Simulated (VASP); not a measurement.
# MgRe in VASP: a series of runs

Runs on MgRe. Level: PBE. Tasks: single point, relaxation of cell and atoms.

Everything below comes from runs of VASP 6.6.1. Logs are shortened: lines on timing, memory, paths and dates and some standing lists are left out, and cuts for length are marked.

## (1) The cell of the first run

Symmetry: Pm-3m, No. 221, cubic system. The conventional cell has a = 3.184 Å, b = 3.184 Å, c = 3.184 Å, α = 90.00°, β = 90.00°, γ = 90.00°. Mg (site symmetry m-3m) has 8 Re at 2.76 Å and 6 Mg at 3.18 Å within 3.6 Å. Re (site symmetry m-3m) has 8 Mg at 2.76 Å and 6 Re at 3.18 Å within 3.6 Å.

The cell was generated, and may not be a known phase.

## (2) Single point, PBE

INCAR

```
  PREC = Accurate
  ENCUT = 600
  EDIFF = 1E-6
  ISMEAR = 0
  SIGMA = 0.2
  LREAL = F
  LASPH = T
  NELM = 120
  ALGO = Normal
  ISIF = 2
  LWAVE = F
  LCHARG = F
  GGA = PE
  NBANDS = 12
  GGA_COMPAT = F
```

KPOINTS

```
Automatic mesh
0
Gamma
  6 6 6
```

POSCAR

```
MgRe
1.0
    3.1842673445      0.0000000000      0.0000000000
    0.0000000000      3.1842673445      0.0000000000
    0.0000000000      0.0000000000      3.1842673445
Mg Re
1 1
Direct
    0.5000000000      0.5000000000      0.5000000000
    0.0000000000      0.0000000000      0.0000000000
```

Potentials or basis: VASP PAW PBE potentials, release 64 (Mg, Re).

Started as:

```sh
cat potpaw_PBE.64/Mg/POTCAR potpaw_PBE.64/Re/POTCAR > POTCAR
mpirun -np 1 vasp_std > vasp.out
```

OUTCAR:

```text
PREC = Accurate
   ENCUT = 600
   EDIFF = 1E-6
   ISMEAR = 0
   LREAL = F
   LASPH = T
   NELM = 120
   ISIF = 2
   GGA = PE

 ion  position               nearest neighbor table
   1  0.500  0.500  0.500-   2 2.76   2 2.76   2 2.76   2 2.76   2 2.76   2 2.76   2 2.76   2 2.76

   2  0.000  0.000  0.000-   1 2.76   1 2.76   1 2.76   1 2.76   1 2.76   1 2.76   1 2.76   1 2.76

  LATTYP: Found a simple cubic cell.
 ALAT       =     3.1842673445

  Lattice vectors:

 A1 = (   3.1842673445,   0.0000000000,   0.0000000000)
 A2 = (   0.0000000000,   3.1842673445,   0.0000000000)
 A3 = (   0.0000000000,   0.0000000000,   3.1842673445)

Analysis of symmetry for initial positions (statically):
=====================================================================
 Subroutine PRICEL returns:
 Original cell was already a primitive cell.

 Routine SETGRP: Setting up the symmetry group for a
 simple cubic supercell.

 Subroutine GETGRP returns: Found 48 space group operations
 (whereof 48 operations were pure point group operations)
 out of a pool of 48 trial point group operations.

The static configuration has the point symmetry O_h .

Analysis of symmetry for dynamics (positions and initial velocities):
=====================================================================
 Subroutine PRICEL returns:
 Original cell was already a primitive cell.

 Routine SETGRP: Setting up the symmetry group for a
 simple cubic supercell.

 Subroutine GETGRP returns: Found 48 space group operations
 (whereof 48 operations were pure point group operations)
 out of a pool of 48 trial point group operations.

The dynamic configuration has the point symmetry O_h .

 Subroutine INISYM returns: Found 48 space group operations
 (whereof 48 operations are pure point group operations),
 and found     1 'primitive' translations

----------------------------------------------------------------------------------------

                                     Primitive cell

  volume of cell :      32.2871

  direct lattice vectors                    reciprocal lattice vectors
     3.184267344  0.000000000  0.000000000     0.314043983  0.000000000  0.000000000
     0.000000000  3.184267344  0.000000000     0.000000000  0.314043983  0.000000000
     0.000000000  0.000000000  3.184267344     0.000000000  0.000000000  0.314043983

  length of vectors
     3.184267344  3.184267344  3.184267344     0.314043983  0.314043983  0.314043983

  position of ions in fractional coordinates (direct lattice)
     0.500000000  0.500000000  0.500000000
     0.000000000  0.000000000  0.000000000

  ion indices of the primitive-cell ions
   primitive index   ion index
                 1           1
                 2           2

----------------------------------------------------------------------------------------

 KPOINTS: Automatic mesh

Automatic generation of k-mesh.
 Grid dimensions read from file:
 generate k-points for:    6    6    6

 Generating k-lattice:

  Cartesian coordinates                     Fractional coordinates (reciprocal lattice)
     0.052340664  0.000000000  0.000000000     0.166666667  0.000000000  0.000000000
     0.000000000  0.052340664  0.000000000     0.000000000  0.166666667  0.000000000
     0.000000000  0.000000000  0.052340664     0.000000000  0.000000000  0.166666667

  Length of vectors
     0.052340664  0.052340664  0.052340664

  Shift w.r.t. Gamma in fractional coordinates (k-lattice)
     0.000000000  0.000000000  0.000000000

 Subroutine IBZKPT returns following result:
 ===========================================

 Found     20 irreducible k-points:

 Following reciprocal coordinates:
            Coordinates               Weight
  0.000000  0.000000  0.000000      1.000000
  0.166667  0.000000  0.000000      6.000000
  0.333333  0.000000  0.000000      6.000000
  0.500000  0.000000  0.000000      3.000000
  0.166667  0.166667  0.000000     12.000000
  0.333333  0.166667  0.000000     24.000000
[... 12 lines left out ...]
  0.500000  0.500000  0.333333      6.000000
  0.500000  0.500000  0.500000      1.000000
   k-points           NKPTS =     20   k-points in BZ     NKDIM =     20   number of bands    NBANDS=     12
   number of dos      NEDOS =    301   number of ions     NIONS =      2
   total plane-waves  NPLWV =  21952
   dimension x,y,z NGX =    28 NGY =   28 NGZ =   28
   dimension x,y,z NGXF=    56 NGYF=   56 NGZF=   56
   ions per type =               1   1
   NGX,Y,Z   is equivalent  to a cutoff of  14.62, 14.62, 14.62 a.u.
   NGXF,Y,Z  is equivalent  to a cutoff of  29.24, 29.24, 29.24 a.u.
 SYSTEM =  unknown system
   PREC   = accura    normal or accurate (medium, high low for compatibility)
   ISTART =      0    job   : 0-new  1-cont  2-samecut
   ICHARG =      2    charge: 1-file 2-atom 10-const
   ISPIN  =      1    spin polarized calculation?
   LNONCOLLINEAR =      F non collinear calculations
   LSORBIT =      F    spin-orbit coupling
   LASPH  =      T    aspherical Exc in radial PAW
   ENCUT  =  600.0 eV  44.10 Ry    6.64 a.u.   6.36  6.36  6.36*2*pi/ulx,y,z
   NELM   =    120;   NELMIN=  2; NELMDL= -5     # of ELM steps
   EDIFF  = 0.1E-05   stopping-criterion for ELM
   LREAL  =      F    real-space projection
   EDIFFG = 0.1E-04   stopping-criterion for IOM
   NSW    =      0    number of steps for IOM
   IBRION =     -1    ionic relax: 0-MD 1-quasi-New 2-CG
   NFREE  =      0    steps in history (QN), initial steepest desc. (CG)
   ISIF   =      2    stress and relaxation
   ISYM   =      2    0-nonsym 1-usesym 2-fastsym
   POTIM  = 0.5000    time-step for ionic-motion
   TEBEG  =    0.0;   TEEND  =   0.0 temperature during run
   PSTRESS=    0.0 pullay stress
   NELECT =       9.0000    total number of electrons
   NUPDOWN=      -1.0000    fix difference up-down
   EMIN   =  10.00;   EMAX   =-10.00  energy-range for DOS
   EFERMI =   0.00;   METHOD = LEGACY
   ISMEAR =     0;   SIGMA  =   0.20  broadening in eV -4-tet -1-fermi 0-gaus
   EFERMI_NEDOS =   21; number of points for ismear=-14 and -15
   IALGO  =     38    algorithm
   IMIX   =      4    mixing-type and parameters
     AMIX     =   0.40;   BMIX     =  1.00
     AMIX_MAG =   1.60;   BMIX_MAG =  1.00
  volume/ion in A,a.u.               =      16.14       108.94
  Fermi-wavevector in a.u.,A,eV,Ry     =   1.069415  2.020901 15.560273  1.143648
  Thomas-Fermi vector in A             =   2.205093
   LORBIT       =      0    0 simple, 1 ext, 2 COOP (PROOUT), +10 PAW based schemes
   GGA     = PE    functional components
   LHFCALC =     F    Hartree Fock is set to
   AEXX    =    0.0000 exact exchange contribution
   IVDW    =     0    specifies the selected vdW correction
   LEPSILON=     F    determine dielectric tensor
   LRPA    =     F    only Hartree local field effects (RPA)
 non-spin polarized calculation
 Gauss-broadening in eV      SIGMA  =   0.20
  energy-cutoff  :      600.00
  volume of cell :       32.29
 maximum number of plane-waves:      1108
 NGX is ok and might be reduce to    28

 number of electron       9.0000000 magnetization

 Free energy of the ion-electron system (eV)
  ---------------------------------------------------
  ext. energy  EPLUGINS =         0.00000000
  ---------------------------------------------------
  free energy    TOTEN  =       -11.98811091 eV

  energy without entropy =      -11.88716394  energy(sigma->0) =      -11.93763743

 E-fermi :   4.8930     XC(G=0): -11.4786

 val. band max:        4.8881931944   @ k =   0.5000   0.3333   0.3333
 cond. band min:       4.9198751836   @ k =   0.3333   0.3333   0.0000
 fundamental gap:      0.0316819892
 Fermi energy:         4.8929790268

 k-point     1 :       0.0000    0.0000    0.0000
  band No.  band energies     occupation
      1      -3.1878      2.00000
      2       2.0987      2.00000
      3       2.0987      2.00000
      4       5.9884      0.00000
      5       5.9884      0.00000
      6       5.9884      0.00000
      7      12.2130      0.00000
      8      12.2130      0.00000
      9      12.2130      0.00000
     10      16.8868      0.00000
     11      16.8868      0.00000
     12      19.2102      0.00000

 k-point     2 :       0.1667    0.0000    0.0000
  band No.  band energies     occupation
      1      -2.6920      2.00000
      2       2.2531      2.00000
      3       2.3171      2.00000
      4       5.4721      0.00004
      5       5.4721      0.00004
      6       6.0464      0.00000
      7      10.3264      0.00000
      8      13.0495      0.00000
      9      13.0495      0.00000
     10      15.6349      0.00000
     11      17.7717      0.00000
     12      21.2167      0.00000

 k-point     3 :       0.3333    0.0000    0.0000
  band No.  band energies     occupation
      1      -1.3996      2.00000
      2       2.4056      2.00000
      3       2.5933      2.00000
      4       4.6670      1.88991
      5       4.6670      1.88991
      6       6.1657      0.00000
      7       8.2965      0.00000
      8      13.8093      0.00000
      9      14.6772      0.00000
     10      14.6772      0.00000
     11      18.3202      0.00000
     12      21.2250      0.00000
[... 226 lines left out ...]
 k-point    19 :       0.5000    0.5000    0.3333
  band No.  band energies     occupation
      1       1.4758      2.00000
      2       2.1252      2.00000
      3       2.1252      2.00000
      4       5.1143      0.11762
      5       7.5084      0.00000
      6       8.1219      0.00000
      7       8.1219      0.00000
      8       9.3159      0.00000
      9      11.7993      0.00000
     10      15.1684      0.00000
     11      15.5874      0.00000
     12      16.2395      0.00000

 k-point    20 :       0.5000    0.5000    0.5000
  band No.  band energies     occupation
      1       1.7395      2.00000
      2       1.7395      2.00000
      3       1.7395      2.00000
      4       7.5352      0.00000
      5       7.5352      0.00000
      6       8.8109      0.00000
      7       8.8109      0.00000
      8       8.8109      0.00000
      9      11.0381      0.00000
     10      12.3309      0.00000
     11      15.5066      0.00000
     12      15.5066      0.00000

------------------------ aborting loop because EDIFF is reached ----------------------------------------

  FORCE on cell =-STRESS in cart. coord.  units (eV):
  Direction    XX          YY          ZZ          XY          YZ          ZX
  --------------------------------------------------------------------------------------
  -------------------------------------------------------------------------------------
  Total       -0.1708882     -0.1708882     -0.1708882      0.0000000      0.0000000     -0.0000000
  in kB       -8.4799662     -8.4799662     -8.4799662      0.0000000      0.0000000     -0.0000000
  external PRESSURE =      -8.4799662 kB  Pullay stress =       0.0000000 kB

 VOLUME and BASIS-vectors are now :
 -----------------------------------------------------------------------------
  energy-cutoff  :      600.00
  volume of cell :       32.29
      direct lattice vectors                 reciprocal lattice vectors
     3.184267344  0.000000000  0.000000000     0.314043983  0.000000000  0.000000000
     0.000000000  3.184267344  0.000000000     0.000000000  0.314043983  0.000000000
     0.000000000  0.000000000  3.184267344     0.000000000  0.000000000  0.314043983

 POSITION                                       TOTAL-FORCE (eV/Angst)
 -----------------------------------------------------------------------------------
      1.59213      1.59213      1.59213         0.000000      0.000000      0.000000
      0.00000      0.00000      0.00000         0.000000      0.000000      0.000000
 -----------------------------------------------------------------------------------
    total drift:                               -0.000000     -0.000000     -0.000000

  FREE ENERGIE OF THE ION-ELECTRON SYSTEM (eV)
  ---------------------------------------------------
  free  energy   TOTEN  =       -11.9881109113 eV

  energy  without entropy=      -11.8871639405  energy(sigma->0) =      -11.93763743
```

Wall time 10 s (1 thread of Intel Xeon (Emerald Rapids), shared host); peak memory 0.16 GiB.

What came out:

```yaml
Free_energy: -11.9881 eV
Pressure: -0.8 GPa
Band_gap_on_the_k_mesh: zero (an odd number of electrons rules out a gap without spin polarisation)
```

Levels at points of the mesh, in eV from the Fermi level:
| k point | band 2 | band 3 | band 4 | band 5 | band 6 | band 7 |
| --- | --- | --- | --- | --- | --- | --- |
| (0.00, 0.00, 0.00) | -2.79 | -2.79 | 1.10 | 1.10 | 1.10 | 7.32 |
| (0.50, 0.00, 0.00) | -3.04 | -2.11 | -0.56 | -0.56 | 1.33 | 2.95 |
| (0.50, 0.50, 0.00) | -2.87 | -0.29 | -0.29 | 0.12 | 0.12 | 2.54 |
| (0.50, 0.50, 0.50) | -3.15 | -3.15 | 2.64 | 2.64 | 3.92 | 3.92 |

Caveat: spin-orbit coupling is left out, which moves the levels of the heavy elements.

## (3) Relaxation of cell and atoms, PBE

This run uses another cell than the first one, of 18.92 Å³/atom.

INCAR

```
PREC = Accurate ; ENCUT = 600
EDIFF = 1E-7 ; ISMEAR = 0
SIGMA = 0.2 ; LREAL = F
LASPH = T ; NELM = 120
ALGO = Normal ; ISIF = 3
LWAVE = F ; LCHARG = F
GGA = PE ; IBRION = 2
NSW = 36 ; EDIFFG = -0.08
GGA_COMPAT = F ; NELMIN = 4
```

KPOINTS is that of step 2.

POSCAR

```
MgRe
1.0
    3.3571792600      0.0000000000      0.0000000000
    0.0000000000      3.3571792600      0.0000000000
    0.0000000000      0.0000000000      3.3571792600
Mg Re
1 1
Direct
    0.0000000000      0.0000000000      0.0000000000
    0.5000000000      0.5000000000      0.5000000000
```

Potentials or basis: VASP PAW PBE potentials, release 64 (Mg, Re).

Started as:

```sh
cat potpaw_PBE.64/Mg/POTCAR potpaw_PBE.64/Re/POTCAR > POTCAR
mpirun -np 1 vasp_std > vasp.out
```

It took 19 s on 1 thread of Intel Xeon (Emerald Rapids), shared host; peak memory 0.17 GiB.

Results (log left out):

```
Free energy                           : -11.9888 eV
Relaxed volume                        : 16.10 Å³/atom
Relaxed cell                          : a = 3.181 Å, b = 3.181 Å, c = 3.181 Å, α = 90.00°, β = 90.00°, γ = 90.00°
Space group after relaxing (to 0.1 Å) : Pm-3m (No. 221)
Energy gained by relaxing             : 168.8 meV/atom
Ionic steps                           : 3
Pressure after relaxing               : -0.4 GPa
Band gap on the k mesh                : zero (an odd number of electrons rules out a gap without spin polarisation)
```

Step by step:
```tsv
step	energy change (eV)	largest force (eV/Å)	pressure (GPa)	volume (Å³)
1	0.0000	0.0000	-16.24	37.84
2	-0.0843	0.0000	23.81	28.28
3	-0.3376	0.0000	-0.41	32.20
```

Final structure:
```yaml
crystal:
  lattice:
    - [3.18125, 0.00000, 0.00000]
    - [0.00000, 3.18125, 0.00000]
    - [0.00000, 0.00000, 3.18125]
  atoms:
    - { symbol: Mg, position: [0.00000, 0.00000, 0.00000] }
    - { symbol: Re, position: [0.50000, 0.50000, 0.50000] }
```

Levels at points of the mesh, in eV from the Fermi level:
```tsv
k point	band 1	band 2	band 3	band 4	band 5	band 6	band 7	band 8
(0.00, 0.00, 0.00)	-8.10	-2.81	-2.81	1.10	1.10	1.10	7.34	7.34
(0.50, 0.00, 0.00)	-5.22	-3.05	-2.12	-0.56	-0.56	1.34	2.97	8.15
(0.50, 0.50, 0.00)	-4.09	-2.88	-0.29	-0.29	0.12	0.12	2.55	4.35
(0.50, 0.50, 0.50)	-3.16	-3.16	-3.16	2.65	2.65	3.93	3.93	3.93
```

Caveat: spin-orbit coupling is left out, which moves the levels of the heavy elements.

## (4) Single point, PBE

INCAR

```
SYSTEM = MgRe
ALGO = Normal
EDIFF = 1E-6
ENCUT = 600
GGA = PE
GGA_COMPAT = .False.
ISIF = 2
ISMEAR = 0
LASPH = .True.
LCHARG = .True.
LELF = .True.
LREAL = .False.
LVHAR = .True.
LWAVE = .False.
NBANDS = 17
NELM = 120
PREC = Accurate
SIGMA = 0.2
```

KPOINTS

```
k-points
0
Gamma
  5 5 5
  0 0 0
```

POSCAR

```
MgRe
1.0
    2.2412800017      1.2940036123      3.6584590701
   -2.2412800017      1.2940036123      3.6584590701
    0.0000000000     -2.5880072246      3.6584590701
Mg Re
2 2
Direct
    0.7499997031      0.7499997031      0.7499997031
    0.2500002969      0.2500002969      0.2500002969
    0.0000000000      0.0000000000      0.0000000000
    0.5000000000      0.5000000000      0.5000000000
```

Started as:

```sh
cat potpaw_PBE.64/Mg/POTCAR potpaw_PBE.64/Re/POTCAR > POTCAR
mpirun -np 1 vasp_std > vasp.out
```

Wall time 29 s (1 thread of Intel Xeon (Emerald Rapids), shared host); peak memory 0.21 GiB.

It converged, with:

| Property | Result |
| --- | --- |
| Free energy | -24.2253 eV |
| Pressure | 0.0 GPa |
| Band gap on the k mesh | zero (bands 9 and 10 overlap by 1.34 eV) |

Stress tensor (GPa, compression positive):
```
-0.03  0.00  0.00
 0.00 -0.03  0.00
 0.00  0.00  0.07
```

Levels at points of the mesh, in eV from the Fermi level:
```
           k point  band 7  band 8  band 9  band 10  band 11  band 12
(0.00, 0.00, 0.00)    1.21    1.21    1.21     2.80     2.80     4.04
```

Caveat: spin-orbit coupling is left out, which moves the levels of the heavy elements.

## (5) Summary

```tsv
task	cell	k mesh	gap on the mesh (eV)	pressure (GPa)
single point	a = 3.184 Å, 2 atoms, atomic positions A	6 × 6 × 6	none	-0.8
relaxation of cell and atoms	relaxed from a = 3.357 Å, 2 atoms, atomic positions A	6 × 6 × 6	none	-0.4
single point	a = 4.481 Å, angles 60.0°, 4 atoms, atomic positions B	5 × 5 × 5	none	0.0
```

Alike in all rows: level PBE; potentials or basis VASP PAW PBE potentials, release 64 (Mg, Re); no spin polarisation; cutoff (eV) 600; smearing gaussian 0.2 eV.

Caveats: spin-orbit coupling is left out, which moves the levels of the heavy elements.

Absolute energies hang on the potentials; compare differences alone.

The gap in the log of VASP goes by the Fermi energy; the results here count the filled bands.